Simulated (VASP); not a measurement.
**Bi3As2: single point with PBE**

Crystal: Bi3As2.

```xyz
10
Lattice="7.0158 0.0000 0.0000 0.0000 7.0158 0.0000 0.0000 0.0000 7.0158" Properties=species:S:1:pos:R:3 pbc="T T T"
Bi    0.0000    3.5079    3.5079
Bi    0.0000    3.5079    0.0000
Bi    3.5079    0.0000    3.5079
Bi    0.0000    0.0000    3.5079
Bi    3.5079    0.0000    0.0000
Bi    3.5079    3.5079    0.0000
As    1.7539    1.7539    1.7539
As    1.7539    5.2618    5.2618
As    5.2618    5.2618    1.7539
As    5.2618    1.7539    5.2618
```

```yaml
Program: VASP 6.6.1
Task: single point
Functional: PBE
Potentials_or_basis: VASP PAW PBE potentials, release 64 (Bi_d, As)
Cutoff: 500 eV
k_mesh: 6 × 6 × 6
Occupations: gaussian, width 0.1 eV
Spin: no spin polarisation
```

* Pressure: 0.0 GPa
* Band gap on the k mesh: zero (bands 55 and 56 overlap by 0.78 eV)

Levels at points of the mesh, in eV from the Fermi level:
| k point | band 53 | band 54 | band 55 | band 56 | band 57 | band 58 |
| --- | --- | --- | --- | --- | --- | --- |
| (0.00, 0.00, 0.00) | -1.05 | -0.43 | -0.43 | -0.43 | 0.69 | 0.69 |
| (0.50, 0.00, 0.00) | -0.76 | -0.76 | 0.33 | 0.33 | 0.53 | 0.53 |
| (0.50, 0.50, 0.00) | -0.21 | -0.21 | -0.18 | -0.18 | 0.34 | 0.34 |
| (0.50, 0.50, 0.50) | -0.62 | -0.62 | -0.45 | -0.45 | -0.45 | 0.37 |

Run time: 8.1 min on 1 thread of Intel(R) Xeon(R) Platinum 8375C CPU @ 2.90GHz (Ice Lake) (shared host), peak memory 0.58 GiB.

Caveat: spin-orbit coupling is left out, which moves the levels of the heavy elements.
